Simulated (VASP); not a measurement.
Input of a VASP 6.6.1 run:

The input INCAR:

```
SYSTEM = AlBAs2
PREC = Accurate ; ENCUT = 500
EDIFF = 1E-6 ; ISMEAR = 0
SIGMA = 0.01 ; LREAL = .FALSE.
LASPH = .TRUE. ; NELM = 120
ALGO = Normal ; ISIF = 2
LWAVE = .FALSE. ; LCHARG = .FALSE.
GGA = PS ; NBANDS = 16
GGA_COMPAT = .FALSE.
```

The input KPOINTS:

```
Automatic mesh
0
G
  2 2 2
  0 0 0
```

POSCAR

```
AlBAs2
1.0
    3.6608835434      0.0000000000      0.0000000000
    0.0000000000      3.6608835434      0.0000000000
    0.0000000000      0.0000000000      5.4129837993
B As Al
1 2 1
Direct
    0.0000000000      0.0000000000      0.0000000000
    0.0000000000      0.5000000000      0.2128693898
    0.5000000000      0.0000000000      0.7871306102
    0.5000000000      0.5000000000      0.5000000000
```

Potentials or basis: VASP PAW PBE potentials, release 64 (B, As, Al).

Command:

```console
$ cat potpaw_PBE.64/B/POTCAR potpaw_PBE.64/As/POTCAR potpaw_PBE.64/Al/POTCAR > POTCAR
$ mpirun -np 1 vasp_std > vasp.out
```

**Question.** What does it give for the pressure?

**Answer.** 3.0 GPa.

**Question.** What does it give for the band gap on the k mesh?

**Answer.** 0.58 eV, direct.

**Question.** What does it give for the largest force?

**Answer.** 0.556 eV/Å.

Stress tensor (GPa, compression positive):
```
 6.27  0.00  0.00
 0.00  6.27  0.00
 0.00  0.00 -3.69
```

Caveat: the k points lie up to 0.86 Å⁻¹ apart; the PAW data sets were made with another functional, which shifts forces and pressure a little. PBEsol gaps usually lie below the measured ones, often by a third to a half.

Time and hardware: the PBEsol single point behind this (4 atoms in its input) took 19 s on one MPI rank of AMD EPYC 7R13. The host was shared with other jobs.
